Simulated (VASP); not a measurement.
# Cr: single point with RPBE

Crystal: Cr.

```xyz
1
Lattice="-1.4342 1.4342 1.4342 1.4342 -1.4342 1.4342 1.4342 1.4342 -1.4342" Properties=species:S:1:pos:R:3 pbc="T T T"
Cr    0.0000    0.0000    0.0000
```

| Quantity | Value |
| --- | --- |
| Program | VASP 6.6.1 |
| Task | single point |
| Functional | RPBE |
| Potentials or basis | VASP PAW PBE potentials, release 64 (Cr_pv) |
| Cutoff | 520 eV |
| k mesh | 25 × 25 × 25 |
| Occupations | fermi-dirac, width 0.1 eV |
| Spin | no spin polarisation |
| Dipole correction | no |
| Further INCAR settings | ALGO = Normal; EDIFF = 1e-06; NBANDS = 12 |

The pressure is -0.4 GPa and the band gap on the k mesh is zero (band 6 reaches 13.10 eV, above the bottom of band 7 at 9.90 eV).

Levels at points of the mesh, in eV from the Fermi level:
```csv
k point,band 4,band 5,band 6,band 7,band 8,band 9
"(0.00, 0.00, 0.00)",-7.79,-0.88,-0.88,-0.88,1.13,1.13
```

Run time: 21 s on 1 thread of Intel(R) Xeon(R) 6975P-C (Granite Rapids) (shared host), peak memory 0.17 GiB.

Caveat: the PAW data sets were made with another functional, which shifts forces and pressure a little; the run has no spin polarisation. Spin polarisation is off, so any magnetic state and its effect on volume and gap are missing.
